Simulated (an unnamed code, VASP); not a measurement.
Two plane-wave programs on Al3GaN4

```
Al Ga N
1.0
     5.02797   -0.16303   -0.10178
    -0.10118    3.12750   -0.02059
    -0.11270   -0.03554    5.71778
Al Ga N
3 1 4
Direct
  0.51747 0.62520 0.19995
  0.02911 0.58493 0.79078
  0.99046 0.98519 0.34317
  0.41344 0.01104 0.73470
  0.19863 0.91555 0.67370
  0.06208 0.42872 0.13608
  0.66594 0.46855 0.78529
  0.60646 0.98082 0.33632
```

Change from the starting cell: all atoms moved at random (sigma 0.22 Å a component), cell strained at random (sigma 0.03).

Alike in both runs: task single point; functional PBEsol; k mesh 6 × 8 × 4; occupations gaussian, width 0.05 eV; no spin polarisation.

|  | VASP | unnamed code |
| --- | --- | --- |
| version | VASP 6.6.1 | unnamed code |
| potentials or method | VASP PAW PBE potentials, release 64 (Al, Ga_d, N) | scalar-relativistic, plane waves, PAW |
| plane-wave cutoff (eV) | 600 | 420 |
| valence electrons in the cell | 42 | 42 |

|  | VASP | unnamed code | unnamed code less VASP |
| --- | --- | --- | --- |
| gap on the k mesh at the Fermi level (eV) | 0.84 | 0.79 | -0.043 |
| least direct gap on the mesh (eV) | 0.84 | 0.79 | -0.043 |
| pressure (GPa) | 93.7 | 84.8 | -8.93 |
| traceless stress, the component that is largest in VASP (GPa) | 99.89 | 85.32 | -14.575 |
| rms of the force components (eV/Å) | 31.059 | 27.307 | -3.7519 |

VASP's potentials were made for PBE, not for PBEsol. Atom by atom the forces differ by 3.935 eV/Å (rms over components). Both programs put the cell under a high pressure, so it lies far from rest at this level.

Noted on VASP's run: the cell as given lies far from equilibrium.

How long it took:

- unnamed code: 13 s of wall time on 2 threads of an AMD EPYC 7R43 (Zen 3), started by `dft run input.yaml --threads 2 --pin off --max-ram 5120MiB --backend cpu --events-out ev --progress --plain --runs-dir out`.

Each run was timed once on a shared host, so it is rough. A time includes anything else that the run computed. The unnamed code was a development build. These times show the scale of the cost.
